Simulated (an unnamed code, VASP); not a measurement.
## One calculation of TiNiC4N4, two programs

```
Ti Ni C N
1.0
     5.93593    0.00000    0.00000
     0.00000    5.93593    0.00000
     0.00000    0.00000    5.93593
Ti Ni C N
1 1 4 4
Cartesian
  0.0000 0.0000 0.0000
  2.9680 2.9680 2.9680
  1.2027 1.2027 1.2027
  1.2027 4.7333 4.7333
  4.7333 1.2027 4.7333
  4.7333 4.7333 1.2027
  1.8815 1.8815 1.8815
  1.8815 4.0544 4.0544
  4.0544 1.8815 4.0544
  4.0544 4.0544 1.8815
```

Alike in both runs: functional PBE; k mesh 4 × 4 × 4; occupations gaussian, width 0.1 eV; collinear spin.

The unnamed code relaxed the structure, and its values are those at the end. VASP's run is a single point on that final structure, the one shown.

|  | VASP | unnamed code |
| --- | --- | --- |
| version | VASP 6.6.1 | unnamed code |
| potentials or method | VASP PAW PBE potentials, release 64 (Ti_sv, Ni, C, N) | scalar-relativistic, plane waves, PAW |
| plane-wave cutoff (eV) | 600 | 420 |
| valence electrons in the cell | 58 | 66 |

The unnamed code gave:

```
gap on the k mesh at the Fermi level (eV)                     : none
pressure (GPa)                                                : -0.2
rms of the force components (eV/Å)                            : 0.026
net moment per atom (μB)                                      : 0.00
size of the moment on the site where the two differ most (μB) : 0.54
```

Question: Estimate VASP's values.

Answer: gap on the k mesh at the Fermi level (eV): none; pressure (GPa): 0.1; rms of the force components (eV/Å): 0.181; net moment per atom (μB): 0.00; size of the moment on the site where the two differ most (μB): 0.69.

Site moments also hang on the region over which each program counts them. A gap of «none» marks a metal or a gap that the smearing closes. One of these differences is far larger than is usual between the two programs; its cause wasn't traced. VASP's potentials hold 58 valence electrons a cell and the unnamed code's 66, so a difference there can come from the potentials and not from the codes. The unnamed code's warnings: seeded moment not kept.

Noted on VASP's run: the standard files for N, O and F lose accuracy on very short bonds.

Cost of the runs:

|  | unnamed code | VASP |
| --- | --- | --- |
| wall time | 123 s | not given |
| run on | 1 thread | 1 core |
| processor | Intel Xeon Platinum 8259CL (Skylake/Cascade Lake) | virtual AMD Turin |
| launch command | `dft run input.yaml --threads 1 --pin off --max-ram 2560MiB --backend cpu --events-out ev --progress --plain --runs-dir out` | `mpirun -np 1 vasp_std > vasp.out` |

Each run was timed once on a shared host, so it is rough. The unnamed code's time covers its whole relaxation, of 5 steps. The unnamed code was a development build. These times show the scale of the cost.
